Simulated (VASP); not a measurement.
P:

```
P
1.0
     1.96649   -3.45370    0.00000
     1.96649    3.45370    0.00000
     0.00000    0.00000    3.72400
P
4
Direct
  0.75000 0.25000 0.35541
  0.25000 0.75000 0.64459
  0.00000 0.00000 0.00000
  0.50000 0.50000 0.00000
```

The cell was generated, and may not be a known phase.

- Program: VASP 6.6.1
- Task: relaxation of cell and atoms
- Functional: PBE
- Potentials or basis: VASP PAW PBE potentials, release 64 (P)
- Cutoff: 600 eV
- k mesh: 6 × 6 × 6
- Occupations: gaussian, width 0.1 eV
- Spin: no spin polarisation

At the start: pressure 43.5 GPa; volume 12.65 Å³/atom.

**Question.** How do energy, volume and symmetry change on relaxing?

**Answer.** Over 20 steps the energy falls by 849.5 meV/atom and the volume is 14.52 Å³/atom (+14.8 %); space group Cmme (No. 67, to 0.1 Å) before, Pm-3m (No. 221, to 0.1 Å).

The path:
```tsv
step	energy change (eV)	largest force (eV/Å)	pressure (GPa)	volume (Å³)
1	0.0000	1.8211	43.52	50.58
2	-1.4541	0.7596	-12.66	79.46
3	-2.0646	1.2610	-1.47	65.75
4	-2.0654	1.2368	-2.15	66.23
5	-2.2604	1.1796	-2.28	65.15
6	-2.8160	0.9165	-2.44	61.74
7	-2.4023	0.3908	9.64	54.19
8	-2.9131	0.6222	0.63	58.96
9	-3.0399	0.4908	1.02	58.44
10	-3.1391	0.3165	2.62	57.04
11	-3.1491	0.0664	1.37	57.53
12	-3.2721	0.0294	0.85	57.91
13	-3.3456	0.1499	-0.19	58.25
14	-3.3557	0.4357	-0.78	58.74
15	-3.3863	0.2884	-0.65	58.52
16	-3.3869	0.3102	-0.70	58.56
17	-3.3869	0.3016	-0.69	58.54
18	-3.3938	0.2051	-0.10	58.17
19	-3.3966	0.0913	0.66	57.75
20	-3.3981	0.0198	0.05	58.07
```

Final structure:
```yaml
crystal:
  lattice:
    - [2.46314, -3.42388, 0.00000]
    - [2.46314, 3.42388, 0.00000]
    - [0.00000, 0.00000, 3.44286]
  atoms:
    - { symbol: P, position: [0.75000, 0.25000, 0.50057] }
    - { symbol: P, position: [0.25000, 0.75000, 0.49943] }
    - { symbol: P, position: [0.00000, 0.00000, 0.00000] }
    - { symbol: P, position: [0.50000, 0.50000, 0.00000] }
```

Time and hardware: the PBE cell relaxation behind this (4 atoms in its input) took 4.1 min of wall time on one MPI rank of Intel Xeon Platinum 8488C (Sapphire Rapids). The command was `mpirun -np 1 vasp_std > vasp.out`. The host was shared with other jobs, which can slow a run.
